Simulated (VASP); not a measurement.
# I (Fm-3m) in VASP: notebook, part 2 of 2

VASP 6.6.1. The steps go on from the part before.

### Step 5. Relaxation of cell and atoms, LDA, target pressure 5.4 GPa, at which the enthalpy is minimised

Input file INCAR:

```
SYSTEM = I
ALGO     = Normal         ! electronic algorithm
EDIFF    = 1E-7           ! SCF threshold, eV
EDIFFG   = -0.005         ! ionic threshold
ENCUT    = 500            ! plane-wave cutoff, eV
GGA_COMPAT= .False.      
IBRION   = 2              ! ionic algorithm
ISIF     = 3              ! what is computed and relaxed
ISMEAR   = -1             ! smearing method
LASPH    = .True.         ! aspherical terms in the spheres
LCHARG   = .False.        ! write CHGCAR
LREAL    = .False.        ! projectors in reciprocal space
LWAVE    = .False.        ! write WAVECAR
NELM     = 120            ! most SCF steps
NELMIN   = 4            
NSW      = 60             ! ionic steps
PREC     = Accurate       ! precision mode
PSTRESS  = 54.0         
SIGMA    = 0.05           ! smearing width, eV
```

Input file KPOINTS:

```
k-points
0
Gamma
  13 13 13
  0 0 0
```

Input file POSCAR:

```
I
1.0
    0.0000000000      2.4040914863      2.4040914863
    2.4040914863      0.0000000000      2.4040914863
    2.4040914863      2.4040914863      0.0000000000
I
1
Direct
    0.0000000000      0.0000000000      0.0000000000
```

Potentials or basis: VASP PAW LDA potentials, release 64 (I).

Started as:

```sh
> cat potpaw_LDA.64/I/POTCAR > POTCAR
> mpirun -np 1 vasp_std > vasp.out
```

OUTCAR:

```text
SYSTEM = I
   EDIFF = 1E-7
   EDIFFG = -0.005
   ENCUT = 500
   IBRION = 2
   ISIF = 3
   ISMEAR = -1
   LASPH = .True.
   LREAL = .False.
   NELM = 120
   NELMIN = 4
   NSW = 60
   PREC = Accurate
   PSTRESS = 54.0

 ion  position               nearest neighbor table
   1  0.000  0.000  0.000-

  LATTYP: Found a face centered cubic cell.
 ALAT       =     4.8081829726

  Lattice vectors:

 A1 = (   0.0000000000,   2.4040914863,   2.4040914863)
 A2 = (   2.4040914863,   0.0000000000,   2.4040914863)
 A3 = (   2.4040914863,   2.4040914863,   0.0000000000)

Analysis of symmetry for initial positions (statically):
=====================================================================
 Subroutine PRICEL returns:
 Original cell was already a primitive cell.

 Routine SETGRP: Setting up the symmetry group for a
 face centered cubic supercell.

 Subroutine GETGRP returns: Found 48 space group operations
 (whereof 48 operations were pure point group operations)
 out of a pool of 48 trial point group operations.

The static configuration has the point symmetry O_h .

Analysis of symmetry for dynamics (positions and initial velocities):
[... 163 lines left out ...]
 Fermi energy:         7.5963615073

 k-point     1 :       0.0000    0.0000    0.0000
  band No.  band energies     occupation
      1      -7.5786      2.00000
      2       9.1649      0.00000
      3       9.1649      0.00000
      4       9.1649      0.00000
      5      16.2711      0.00000
      6      17.2045      0.00000
      7      17.2045      0.00000
[... 221 lines left out ...]
 k-point    24 :       0.4615    0.1538    0.0000
  band No.  band energies     occupation
      1      -5.2470      2.00000
      2       2.0702      2.00000
      3       6.6194      2.00000
      4       7.4059      1.95664
      5      14.1303      0.00000
      6      16.5021      0.00000
      7      18.0854      0.00000

 [... further k-points ...]

------------------------ aborting loop because EDIFF is reached ----------------------------------------

  FORCE on cell =-STRESS in cart. coord.  units (eV):
  Direction    XX          YY          ZZ          XY          YZ          ZX
  --------------------------------------------------------------------------------------
  -------------------------------------------------------------------------------------
  Total        0.9394602      0.9394602      0.9394602      0.0000000      0.0000000      0.0000000
  in kB       54.1634087     54.1634087     54.1634087      0.0000000      0.0000000      0.0000000
  external PRESSURE =       0.1634087 kB  Pullay stress =      54.0000000 kB

 VOLUME and BASIS-vectors are now :
 -----------------------------------------------------------------------------
  energy-cutoff  :      500.00
  volume of cell :       27.79
      direct lattice vectors                 reciprocal lattice vectors
     0.000000000  2.404091486  2.404091486    -0.207978774  0.207978774  0.207978774
     2.404091486  0.000000000  2.404091486     0.207978774 -0.207978774  0.207978774
     2.404091486  2.404091486  0.000000000     0.207978774  0.207978774 -0.207978774

 POSITION                                       TOTAL-FORCE (eV/Angst)
 -----------------------------------------------------------------------------------
      0.00000      0.00000      0.00000         0.000000     -0.000000      0.000000
 -----------------------------------------------------------------------------------
    total drift:                                0.000000      0.000000      0.000000

  FREE ENERGIE OF THE ION-ELECTRON SYSTEM (eV)
  ---------------------------------------------------
  free  energy   TOTEN  =        -1.6512790084 eV

  energy  without entropy=       -1.6436607692  energy(sigma->0) =       -1.64746989

  enthalpy is  TOTEN    =        -0.7146531481 eV   P V=        0.9366258603

 reached required accuracy - stopping structural energy minimisation
```

OSZICAR:

```text
N       E                     dE             d eps       ncg     rms          rms(c)
DAV:   1     0.206061067268E+02    0.20606E+02   -0.26583E+03  1176   0.706E+02
DAV:   2    -0.111517204286E+01   -0.21721E+02   -0.21093E+02  1568   0.983E+01
DAV:   3    -0.164997367002E+01   -0.53480E+00   -0.53157E+00  1491   0.186E+01
DAV:   4    -0.165249148245E+01   -0.25178E-02   -0.25177E-02  1925   0.158E+00
DAV:   5    -0.165249863402E+01   -0.71516E-05   -0.71525E-05  1750   0.557E-02    0.629E+00
DAV:   6    -0.165151905455E+01    0.97958E-03   -0.13709E-03  1645   0.219E-01    0.380E+00
DAV:   7    -0.165130574705E+01    0.21331E-03   -0.22230E-03  1540   0.282E-01    0.103E-01
DAV:   8    -0.165127896338E+01    0.26784E-04   -0.10734E-04  1519   0.709E-02    0.191E-02
DAV:   9    -0.165127906502E+01   -0.10164E-06   -0.18124E-06  1974   0.112E-02    0.561E-03
DAV:  10    -0.165127900835E+01    0.56665E-07   -0.27898E-07  1561   0.324E-03
   1 F= -.71465315E+00 E0= -.71084403E+00  d E =-.714653E+00
```

Wall time 12 s (1 thread of Intel Xeon 8481C, shared host); peak memory 0.15 GiB.

What came out:

* Free energy: -1.6513 eV
* Pressure after relaxing: 5.4 GPa
* Band gap on the k mesh: zero (an odd number of electrons rules out a gap without spin polarisation)

Final structure:
```
CELL_PARAMETERS angstrom
0.00000 2.40409 2.40409
2.40409 0.00000 2.40409
2.40409 2.40409 0.00000
ATOMIC_POSITIONS crystal
I 0.00000 0.00000 0.00000
```

Caveat: the cell is relaxed towards a set pressure, so the run minimises the enthalpy, not the energy; spin-orbit coupling is left out, which moves the levels of the heavy elements; an odd number of electrons without spin polarisation forces a metal; a magnetic or distorted state may lie lower.

### Step 6. Relaxation of cell and atoms, LDA, target pressure 5.4 GPa, at which the enthalpy is minimised

Input file INCAR:

```
PREC = Accurate
ENCUT = 500
EDIFF = 1E-7
ISMEAR = -1
SIGMA = 0.05
LREAL = F
LASPH = T
NELM = 120
ALGO = Normal
ISIF = 3
LWAVE = F
LCHARG = F
GGA = CA
IBRION = 2
NSW = 32
EDIFFG = -0.005
PSTRESS = 54.0
GGA_COMPAT = F
NELMIN = 4
```

Input file KPOINTS:

```
Automatic mesh
0
Gamma
  13 13 13
```

POSCAR is that of step 5.

Potentials or basis: VASP PAW LDA potentials, release 64 (I).

Started as:

```sh
> cat potpaw_LDA.64/I/POTCAR > POTCAR
> mpirun -np 1 vasp_std > vasp.out
```

Run time: 12 s. Hardware: 1 thread of Intel Xeon 8481C, shared host; peak memory 0.15 GiB.

The run converged. Its results:

| Item | Value |
| --- | --- |
| Free energy | -1.6513 eV |
| Pressure after relaxing | 5.4 GPa |
| Band gap on the k mesh | zero (an odd number of electrons rules out a gap without spin polarisation) |

Final structure:
```
I
1.0
     0.00000    2.40409    2.40409
     2.40409    0.00000    2.40409
     2.40409    2.40409    0.00000
I
1
Direct
  0.00000 0.00000 0.00000
```

Levels at points of the mesh, in eV from the Fermi level:
| k point | band 2 | band 3 | band 4 | band 5 | band 6 | band 7 |
| --- | --- | --- | --- | --- | --- | --- |
| (0.00, 0.00, 0.00) | 1.57 | 1.57 | 1.57 | 8.67 | 9.61 | 9.61 |

Caveat: the cell is relaxed towards a set pressure, so the run minimises the enthalpy, not the energy; spin-orbit coupling is left out, which moves the levels of the heavy elements; an odd number of electrons without spin polarisation forces a metal; a magnetic or distorted state may lie lower.

### Step 7. Summary

```csv
task,cell,gap on the mesh (eV),pressure (GPa)
single point,"a = 3.400 Å, angles 60.0°, 1 atom",none,5.4
single point,"a = 3.524 Å, angles 60.0°, 1 atom",none,-0.1
relaxation of cell and atoms,"relaxed to 5.4 GPa from a = 3.400 Å, angles 60.0°, 1 atom",none,5.4
```

Alike in all rows: level LDA; potentials or basis VASP PAW LDA potentials, release 64 (I); no spin polarisation; k mesh 13 × 13 × 13; cutoff (eV) 500; smearing fermi-dirac 0.05 eV.

Caveats: spin-orbit coupling is left out, which moves the levels of the heavy elements; an odd number of electrons without spin polarisation forces a metal; a magnetic or distorted state may lie lower; the cell stands under pressure (at least some runs); the cell is relaxed towards a set pressure, so the run minimises the enthalpy, not the energy (at least some runs).

Total energies depend on the potentials used, so only differences within one code and one set of settings carry meaning.
